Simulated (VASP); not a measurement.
The system is B2SbP.

```
P Sb B
1.0
     1.73407    1.00117    5.68706
    -1.73407    1.00117    5.68706
     0.00000   -2.00233    5.68706
P Sb B
1 1 2
Cartesian
  0.0000 0.0000 0.0379
  0.0000 0.0000 8.5155
  0.0000 0.0000 10.8026
  0.0000 0.0000 1.9705
```

Program: VASP 6.6.1. Alike in all runs: task single point; no spin polarisation; cell as given; cutoff (eV) 500; smearing gaussian 0.01 eV.

Problem. Order these runs on this cell by their pressure, lowest first.
A. level LDA; potentials or basis VASP PAW LDA potentials, release 64 (P, Sb, B); k mesh 4 × 4 × 4
B. level PBE; potentials or basis VASP PAW PBE potentials, release 64 (P, Sb, B); k mesh 8 × 8 × 8
C. level PBEsol; potentials or basis VASP PAW PBE potentials, release 64 (P, Sb, B); k mesh 4 × 4 × 4

Solution. A (-3.6 GPa), C (-0.9 GPa), B (1.7 GPa).

Caveats: some runs use coarse meshes; the PAW data sets were made with another functional, which shifts forces and pressure a little (at least some runs).

Wall-clock times with 4 atoms in the input: LDA single point, 39 s; PBEsol single point, 50 s; PBE single point, 3.3 min. They ran on one MPI rank of Intel Xeon 8259CL. Launch command: `mpirun -np 1 vasp_std > vasp.out`. This isn't a like-for-like benchmark. The hosts were shared, so the times are rough.
